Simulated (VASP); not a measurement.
# Cu16C (a cell with a defect) in VASP: single point with PBE

Aim: the single point of Cu16C (a cell with a defect) with PBE.

Program: VASP 6.6.1. These are calculated values, not measurements. Logs are shortened: lines on timing, memory, paths and dates and some standing lists are left out, and cuts for length are marked.

## 1. The cell of the first run

The cell holds a defect, 17 atoms: a = 6.318 Å, b = 6.318 Å, c = 6.318 Å, α = 109.47°, β = 109.47°, γ = 109.47°.

## 2. Single point, PBE

Contents of INCAR:

```
SYSTEM = Cu16C
PREC = Accurate ; ENCUT = 520
EDIFF = 1E-6 ; ISMEAR = -1
SIGMA = 0.5 ; LREAL = .FALSE.
LASPH = .TRUE. ; NELM = 120
ALGO = Normal ; ISIF = 2
LWAVE = .FALSE. ; LCHARG = .TRUE.
GGA = PE ; LELF = .TRUE.
LVHAR = .TRUE. ; NBANDS = 104
GGA_COMPAT = .FALSE.
```

Contents of KPOINTS:

```
regular mesh
0
G
  4 4 4
  0 0 0
```

Contents of POSCAR:

```
Cu16C
1.0
   -3.6474642300      3.6474642300      3.6474642300
    3.6474642300     -3.6474642300      3.6474642300
    3.6474642300      3.6474642300     -3.6474642300
Cu C
16 1
Direct
   -0.0004256382     -0.0006219389      0.0009952120
   -0.0004526432      0.2493651596      0.7509703529
   -0.0004330406      0.4993629506      0.5009721507
   -0.0004509983      0.7493669102      0.2509729890
    0.2495267788     -0.0006462024      0.7509737799
    0.2353004569      0.2350912705      0.5009916163
    0.2352801689      0.4993774812      0.2366966324
    0.2495663953      0.7493754092      0.0009704002
    0.4995447207     -0.0006289301      0.5009635146
    0.4995814585      0.2351127923      0.2367140417
    0.4995495185      0.4993636360      0.0009656023
    0.4995715887      0.7636597165      0.7652382104
    0.7495560827     -0.0006397595      0.2509734002
    0.7495478578      0.2493661192      0.0009598449
    0.7638307943      0.4993824162      0.7652376621
    0.7637950160      0.7636224304      0.5009659821
    0.4995255293      0.4993492424      0.5009622809
```

Potentials or basis: VASP PAW PBE potentials, release 64 (Cu, C).

On the command line:

```bash
$ cat potpaw_PBE.64/Cu/POTCAR potpaw_PBE.64/C/POTCAR > POTCAR
$ mpirun -np 1 vasp_std > vasp.out
```

OUTCAR:

```text
SYSTEM = Cu16C
   PREC = Accurate
   ENCUT = 520
   EDIFF = 1E-6
   ISMEAR = -1
   LREAL = .FALSE.
   LASPH = .TRUE.
   NELM = 120
   ISIF = 2
   GGA = PE

 ion  position               nearest neighbor table
   1  1.000  0.999  0.001-   5 2.58   4 2.58   8 2.58  13 2.58   2 2.58  14 2.58  15 2.58   6 2.58
                             7 2.58  12 2.58  10 2.58  16 2.58
   2  1.000  0.249  0.751-   7 2.51   6 2.51  15 2.51  16 2.51  14 2.58   5 2.58   3 2.58  13 2.58
                            11 2.58   9 2.58   8 2.58   1 2.58
   3  1.000  0.499  0.501-   5 2.58   2 2.58   8 2.58  13 2.58   4 2.58  14 2.58  10 2.58   7 2.58
                            15 2.58  12 2.58   6 2.58  16 2.58
   4  1.000  0.749  0.251-   7 2.51   6 2.51  15 2.51  16 2.51  13 2.58   1 2.58   9 2.58  11 2.58
                            14 2.58   5 2.58   3 2.58   8 2.58
   5  0.250  0.999  0.751-   6 2.51  16 2.51  12 2.51  10 2.51   1 2.58   8 2.58   2 2.58   3 2.58
                             4 2.58  11 2.58  14 2.58   9 2.58
   6  0.235  0.235  0.501-  17 1.93   5 2.51   4 2.51   2 2.51  13 2.51   9 2.58  11 2.58   1 2.58
                             3 2.58  15 2.73  10 2.73  12 2.73   7 2.73
   7  0.235  0.499  0.237-  17 1.93   4 2.51   8 2.51   2 2.51  14 2.51   3 2.58   9 2.58  11 2.58
                             1 2.58  16 2.73  12 2.73  10 2.73   6 2.73
   8  0.250  0.749  0.001-   7 2.51  15 2.51  10 2.51  12 2.51   5 2.58  13 2.58   9 2.58   1 2.58
                            11 2.58   3 2.58   2 2.58   4 2.58
   9  0.500  0.999  0.501-   8 2.58   4 2.58  14 2.58  13 2.58   2 2.58   5 2.58   6 2.58  12 2.58
                            10 2.58   7 2.58  16 2.58  15 2.58
  10  0.500  0.235  0.237-  17 1.93  14 2.51  13 2.51   8 2.51   5 2.51   3 2.58   9 2.58  11 2.58
                             1 2.58  16 2.73  15 2.73   6 2.73   7 2.73
  11  0.500  0.499  0.001-   8 2.58  14 2.58  13 2.58   4 2.58   2 2.58   5 2.58   6 2.58  10 2.58
                            16 2.58   7 2.58  15 2.58  12 2.58
  12  0.500  0.764  0.765-  17 1.93  14 2.51  13 2.51   8 2.51   5 2.51   9 2.58   1 2.58   3 2.58
                            11 2.58  16 2.73  15 2.73   7 2.73   6 2.73
  13  0.750  0.999  0.251-  10 2.51  16 2.51  12 2.51   6 2.51   4 2.58   8 2.58   1 2.58  11 2.58
                             2 2.58   9 2.58   3 2.58  14 2.58
  14  0.750  0.249  0.001-  12 2.51  10 2.51   7 2.51  15 2.51   2 2.58  11 2.58   9 2.58   4 2.58
                             3 2.58   1 2.58  13 2.58   5 2.58
  15  0.764  0.499  0.765-  17 1.93   2 2.51   4 2.51   8 2.51  14 2.51   1 2.58   3 2.58  11 2.58
                             9 2.58  16 2.73  10 2.73   6 2.73  12 2.73
  16  0.764  0.764  0.501-  17 1.93  13 2.51   5 2.51   2 2.51   4 2.51   9 2.58  11 2.58   1 2.58
                             3 2.58  12 2.73  10 2.73  15 2.73   7 2.73
  17  0.500  0.499  0.501-   6 1.93  16 1.93   7 1.93  12 1.93  10 1.93  15 1.93

  LATTYP: Found a body centered cubic cell.
 ALAT       =     7.2949284600

  Lattice vectors:

 A1 = (  -3.6474642300,   3.6474642300,   3.6474642300)
 A2 = (   3.6474642300,  -3.6474642300,   3.6474642300)
 A3 = (   3.6474642300,   3.6474642300,  -3.6474642300)

Analysis of symmetry for initial positions (statically):
=====================================================================
 Subroutine PRICEL returns:
 Original cell was already a primitive cell.

 Routine SETGRP: Setting up the symmetry group for a
 body centered cubic supercell.

 Subroutine GETGRP returns: Found  1 space group operations
 (whereof  1 operations were pure point group operations)
 out of a pool of 48 trial point group operations.

The static configuration has the point symmetry C_1 .

Analysis of symmetry for dynamics (positions and initial velocities):
=====================================================================
 Subroutine PRICEL returns:
 Original cell was already a primitive cell.

 Routine SETGRP: Setting up the symmetry group for a
 body centered cubic supercell.

 Subroutine GETGRP returns: Found  1 space group operations
 (whereof  1 operations were pure point group operations)
 out of a pool of 48 trial point group operations.

The dynamic configuration has the point symmetry C_1 .

 Subroutine INISYM returns: Found  1 space group operations
 (whereof  1 operations are pure point group operations),
 and found     1 'primitive' translations

----------------------------------------------------------------------------------------

                                     Primitive cell

  volume of cell :     194.1034

  direct lattice vectors                    reciprocal lattice vectors
    -3.647464230  3.647464230  3.647464230     0.000000000  0.137081536  0.137081536
     3.647464230 -3.647464230  3.647464230     0.137081536  0.000000000  0.137081536
     3.647464230  3.647464230 -3.647464230     0.137081536  0.137081536  0.000000000

  length of vectors
     6.317593365  6.317593365  6.317593365     0.193862568  0.193862568  0.193862568

  position of ions in fractional coordinates (direct lattice)
     0.999574362  0.999378061  0.000995212
     0.999547357  0.249365160  0.750970353
     0.999566959  0.499362951  0.500972151
     0.999549002  0.749366910  0.250972989
     0.249526779  0.999353798  0.750973780
     0.235300457  0.235091270  0.500991616
[... 9 lines left out ...]
     0.763795016  0.763622430  0.500965982
     0.499525529  0.499349242  0.500962281

  ion indices of the primitive-cell ions
   primitive index   ion index
                 1           1
                 2           2
                 3           3
                 4           4
                 5           5
                 6           6
[... 9 lines left out ...]
                16          16
                17          17

----------------------------------------------------------------------------------------

 KPOINTS: regular mesh

Automatic generation of k-mesh.
 Grid dimensions read from file:
 generate k-points for:    4    4    4

 Generating k-lattice:

  Cartesian coordinates                     Fractional coordinates (reciprocal lattice)
     0.000000000  0.034270384  0.034270384     0.250000000  0.000000000  0.000000000
     0.034270384  0.000000000  0.034270384     0.000000000  0.250000000  0.000000000
     0.034270384  0.034270384  0.000000000     0.000000000  0.000000000  0.250000000

  Length of vectors
     0.048465642  0.048465642  0.048465642

  Shift w.r.t. Gamma in fractional coordinates (k-lattice)
     0.000000000  0.000000000  0.000000000

 Subroutine IBZKPT returns following result:
 ===========================================

 Found     36 irreducible k-points:

 Following reciprocal coordinates:
            Coordinates               Weight
  0.000000  0.000000  0.000000      1.000000
  0.250000  0.000000  0.000000      2.000000
  0.000000  0.250000  0.000000      2.000000
  0.000000  0.000000  0.250000      2.000000
  0.250000  0.000000 -0.250000      2.000000
  0.250000 -0.250000  0.000000      2.000000
[... 16 lines left out ...]
  0.000000  0.500000 -0.250000      2.000000
 -0.250000  0.500000 -0.250000      2.000000
 [... further k-points ...]
   k-points           NKPTS =     36   k-points in BZ     NKDIM =     36   number of bands    NBANDS=    104
   number of dos      NEDOS =    301   number of ions     NIONS =     17
   total plane-waves  NPLWV = 110592
   dimension x,y,z NGX =    48 NGY =   48 NGZ =   48
   dimension x,y,z NGXF=    96 NGYF=   96 NGZF=   96
   ions per type =              16   1
   NGX,Y,Z   is equivalent  to a cutoff of  12.63, 12.63, 12.63 a.u.
   NGXF,Y,Z  is equivalent  to a cutoff of  25.26, 25.26, 25.26 a.u.
 SYSTEM =  Cu16C
   PREC   = accura    normal or accurate (medium, high low for compatibility)
   ISTART =      0    job   : 0-new  1-cont  2-samecut
   ICHARG =      2    charge: 1-file 2-atom 10-const
   ISPIN  =      1    spin polarized calculation?
   LNONCOLLINEAR =      F non collinear calculations
   LSORBIT =      F    spin-orbit coupling
   LASPH  =      T    aspherical Exc in radial PAW
   ENCUT  =  520.0 eV  38.22 Ry    6.18 a.u.  11.75 11.75 11.75*2*pi/ulx,y,z
   NELM   =    120;   NELMIN=  2; NELMDL= -5     # of ELM steps
   EDIFF  = 0.1E-05   stopping-criterion for ELM
   LREAL  =      F    real-space projection
   EDIFFG = 0.1E-04   stopping-criterion for IOM
   NSW    =      0    number of steps for IOM
   IBRION =     -1    ionic relax: 0-MD 1-quasi-New 2-CG
   NFREE  =      0    steps in history (QN), initial steepest desc. (CG)
   ISIF   =      2    stress and relaxation
   ISYM   =      2    0-nonsym 1-usesym 2-fastsym
   POTIM  = 0.5000    time-step for ionic-motion
   TEBEG  =    0.0;   TEEND  =   0.0 temperature during run
   PSTRESS=    0.0 pullay stress
   NELECT =     180.0000    total number of electrons
   NUPDOWN=      -1.0000    fix difference up-down
   EMIN   =  10.00;   EMAX   =-10.00  energy-range for DOS
   EFERMI =   0.00;   METHOD = LEGACY
   ISMEAR =    -1;   SIGMA  =   0.50  broadening in eV -4-tet -1-fermi 0-gaus
   EFERMI_NEDOS =   21; number of points for ismear=-14 and -15
   IALGO  =     38    algorithm
   IMIX   =      4    mixing-type and parameters
     AMIX     =   0.40;   BMIX     =  1.00
     AMIX_MAG =   1.60;   BMIX_MAG =  1.00
  volume/ion in A,a.u.               =      11.42        77.05
  Fermi-wavevector in a.u.,A,eV,Ry     =   1.596447  3.016848 34.676413  2.548644
  Thomas-Fermi vector in A             =   2.694209
   LORBIT       =      0    0 simple, 1 ext, 2 COOP (PROOUT), +10 PAW based schemes
   GGA     = PE    functional components
   LHFCALC =     F    Hartree Fock is set to
   AEXX    =    0.0000 exact exchange contribution
   IVDW    =     0    specifies the selected vdW correction
   LEPSILON=     F    determine dielectric tensor
   LRPA    =     F    only Hartree local field effects (RPA)
 non-spin polarized calculation
  energy-cutoff  :      520.00
  volume of cell :      194.10
 maximum number of plane-waves:      5244
 NGX is ok and might be reduce to    48

 number of electron     179.9999953 magnetization

 Free energy of the ion-electron system (eV)
  ---------------------------------------------------
  ext. energy  EPLUGINS =         0.00000000
  ---------------------------------------------------
  free energy    TOTEN  =       -68.67096120 eV

  energy without entropy =      -62.52593787  energy(sigma->0) =      -65.59844953

 E-fermi :   7.9414     XC(G=0): -12.7719

 val. band max:        7.9351177450   @ k =   0.2500  -0.2500   0.2500
 cond. band min:       8.2863915761   @ k =   0.5000  -0.2500  -0.2500
 fundamental gap:      0.3512738311
 Fermi energy:         7.9414425399

 k-point     1 :       0.0000    0.0000    0.0000
  band No.  band energies     occupation
      1      -4.9381      2.00000
      2      -0.7935      2.00000
      3       1.2970      2.00000
      4       1.2971      2.00000
      5       1.2972      2.00000
      6       2.7063      1.99994
[... 94 lines left out ...]
    101      14.2271      0.00001
    102      14.2271      0.00001

 k-point     2 :       0.2500    0.0000    0.0000
  band No.  band energies     occupation
      1      -4.8885      2.00000
      2      -0.6824      2.00000
      3       1.0882      2.00000
      4       1.1306      2.00000
      5       1.1550      2.00000
      6       2.0265      1.99999
[... 2299 lines left out ...]
    101      12.1291      0.00046
    102      13.6855      0.00002

 k-point    24 :      -0.2500    0.5000   -0.2500
  band No.  band energies     occupation
      1      -4.8383      2.00000
      2      -0.4039      2.00000
      3       0.4063      2.00000
      4       0.9111      2.00000
      5       1.2603      2.00000
      6       1.8987      1.99999
[... 94 lines left out ...]
    101      12.1290      0.00046
    102      13.6855      0.00002

 [... further k-points ...]

 [bands above 102 left out]

------------------------ aborting loop because EDIFF is reached ----------------------------------------

  FORCE on cell =-STRESS in cart. coord.  units (eV):
  Direction    XX          YY          ZZ          XY          YZ          ZX
  --------------------------------------------------------------------------------------
  -------------------------------------------------------------------------------------
  Total        8.9668432      8.9664266      8.9675944     -0.0010967      0.0003195      0.0007616
  in kB       74.0145398     74.0111007     74.0207400     -0.0090526      0.0026376      0.0062861
  external PRESSURE =      74.0154602 kB  Pullay stress =       0.0000000 kB

 VOLUME and BASIS-vectors are now :
 -----------------------------------------------------------------------------
  energy-cutoff  :      520.00
  volume of cell :      194.10
      direct lattice vectors                 reciprocal lattice vectors
    -3.647464230  3.647464230  3.647464230     0.000000000  0.137081536  0.137081536
     3.647464230 -3.647464230  3.647464230     0.137081536  0.000000000  0.137081536
     3.647464230  3.647464230 -3.647464230     0.137081536  0.137081536  0.000000000

 POSITION                                       TOTAL-FORCE (eV/Angst)
 -----------------------------------------------------------------------------------
      0.00291      0.00435      7.28748         0.000059     -0.000425      0.000134
      0.00287      5.47540      1.81623        -0.000083     -0.000056     -0.000054
      0.00280      3.65175      3.64002         0.000029     -0.000184      0.000091
      0.00288      1.82795      5.46369        -0.000097     -0.000039     -0.000147
      5.47412      0.00418      1.81610        -0.000262      0.000214      0.000586
      1.82659      1.82811     -0.11161         0.000287     -0.000404     -0.022803
[... 9 lines left out ...]
      1.82663      1.82788      3.74394         0.000013      0.000412      0.023030
      1.82660      1.82789      1.81612         0.000016      0.000134      0.000346
 -----------------------------------------------------------------------------------
    total drift:                               -0.000348     -0.000333      0.000870

  FREE ENERGIE OF THE ION-ELECTRON SYSTEM (eV)
  ---------------------------------------------------
  free  energy   TOTEN  =       -68.6709612022 eV

  energy  without entropy=      -62.5259378656  energy(sigma->0) =      -65.59844953
```

Wall time 24 min (1 thread of Intel Xeon 8259CL, shared host); peak memory 0.64 GiB.

Results:

```
Free energy            : -68.6710 eV
Pressure               : 7.4 GPa
Largest force          : 0.023 eV/Å
Band gap on the k mesh : zero (bands 90 and 91 overlap by 1.13 eV)
```

Forces on the atoms (eV/Å):
```
Cu   0.000  0.000  0.000
Cu   0.000  0.000  0.000
Cu   0.000  0.000  0.000
Cu   0.000  0.000  0.000
Cu   0.000  0.000  0.001
Cu   0.000  0.000 -0.023
Cu   0.000 -0.022  0.000
Cu   0.000  0.000  0.000
Cu   0.000  0.000  0.000
Cu  -0.022  0.000  0.000
Cu   0.000  0.000  0.000
Cu   0.022  0.000 -0.001
Cu   0.000  0.000  0.000
Cu   0.000  0.000  0.000
Cu   0.000  0.023  0.000
Cu   0.000  0.000  0.023
C    0.000  0.000  0.000
```

Levels at points of the mesh, in eV from the Fermi level:
```csv
k point,band 88,band 89,band 90,band 91,band 92,band 93
"(0.00, 0.00, 0.00)",-0.87,-0.78,-0.78,-0.72,-0.72,-0.72
"(0.50, 0.00, 0.00)",-0.92,-0.69,-0.25,0.71,0.74,0.90
"(0.00, 0.50, 0.00)",-0.92,-0.69,-0.25,0.71,0.74,0.90
"(0.00, 0.00, 0.50)",-0.92,-0.69,-0.25,0.71,0.74,0.90
"(0.50, 0.00, 0.50)",-0.92,-0.69,-0.25,0.71,0.74,0.90
"(0.50, 0.50, 0.00)",-0.92,-0.69,-0.25,0.71,0.74,0.90
"(0.00, 0.50, 0.50)",-0.92,-0.69,-0.25,0.71,0.74,0.90
"(0.50, 0.50, 0.50)",-1.27,-1.27,-1.27,0.48,0.48,0.48
```

Caveat: so wide a smearing shifts energies and pressures.

The gap in the log of VASP goes by the Fermi energy; the results here count the filled bands.